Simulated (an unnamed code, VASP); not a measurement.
MgO in VASP and in the unnamed code

Contents of INCAR:

```
PREC = Accurate
ENCUT = 520
EDIFF = 1E-6
ISMEAR = 0
SIGMA = 0.02
LREAL = False
LASPH = True
NELM = 120
ALGO = Normal
ISIF = 2
LWAVE = False
LCHARG = False
LDIPOL = True
IDIPOL = 3
DIPOL = 0.5 0.5 0.500
NBANDS = 11
GGA_COMPAT = False
NELMDL = -8
```

Contents of KPOINTS:

```
regular mesh
0
Gamma
  9 9 1
```

POSCAR

```
MgO
1.0
    3.2910000000      0.0000000000      0.0000000000
   -1.6455000000      2.8500896038      0.0000000000
    0.0000000000      0.0000000000     28.0000000000
Mg O
1 1
Direct
    0.3333333333      0.6666666667      0.5127500000
    0.6666666667      0.3333333333      0.4872500000
```

Input for the unnamed code:

```yaml
crystal:
  lattice:
    - [3.291, 0.0, 0.0]
    - [-1.6455, 2.8500896038, 0.0]
    - [0.0, 0.0, 28.0]
  atoms:
    - { symbol: Mg, position: [0.3333333333, 0.6666666667, 0.51275] }
    - { symbol: O, position: [0.6666666667, 0.3333333333, 0.48725] }
  periodic: [true, true, false]
basis:
  ecutwfc: 420
kpoints:
  mp_grid: { grid: [9, 9, 1] }
hamiltonian:
  xc: lda
  pseudopotentials: { kind: paw, paw: { folder: soft_1 } }
scf:
  occupations: { method: gaussian, width: 0.02 }
output:
  forces: true
  stress: true
  eigenvalues: true
```

Alike in both runs: task single point; functional LDA; k mesh 9 × 9 × 1; occupations gaussian, width 0.02 eV; no spin polarisation.

|  | VASP | unnamed code |
| --- | --- | --- |
| version | VASP 6.6.1 | unnamed code |
| potentials or method | VASP PAW LDA potentials, release 64 (Mg, O) | scalar-relativistic, plane waves, PAW |
| plane-wave cutoff (eV) | 520 | 420 |
| valence electrons in the cell | 8 | 16 |

VASP gave:

| Quantity | Value |
| --- | --- |
| gap on the k mesh at the Fermi level (eV) | 1.11 |
| least direct gap on the mesh (eV) | 1.11 |
| rms of the force components (eV/Å) | 2.147 |

**Question.** Estimate the unnamed code's values.

**Answer.** gap on the k mesh at the Fermi level (eV): 1.14; least direct gap on the mesh (eV): 1.14; rms of the force components (eV/Å): 2.123.

The unnamed code warns that its potentials were made for another functional, while VASP's fit it. LDA's correlation is that of Perdew and Zunger in VASP and of Perdew and Wang (1992) in the unnamed code. Atom by atom the forces differ by 0.023 eV/Å (rms over components). VASP's potentials hold 8 valence electrons a cell and the unnamed code's 16, so a difference there can come from the potentials and not from the codes.

Time and hardware:

|  | VASP | unnamed code |
| --- | --- | --- |
| wall time | not given | 4 s |
| run on | 1 core | 1 thread |
| processor | Intel Xeon Platinum 8259CL (Skylake/Cascade Lake) | Intel Xeon Platinum 8488C (Sapphire Rapids) |
| launch command | `mpirun -np 1 vasp_std > vasp.out` | `dft run input.yaml --threads 1 --pin off --max-ram 3072MiB --backend cpu --events-out ev --progress --plain --runs-dir out` |

Each time is that of a single run on a shared host, so it is rough. A run may also have computed things that aren't shown. The unnamed code was a development build. These times show the scale of the cost.
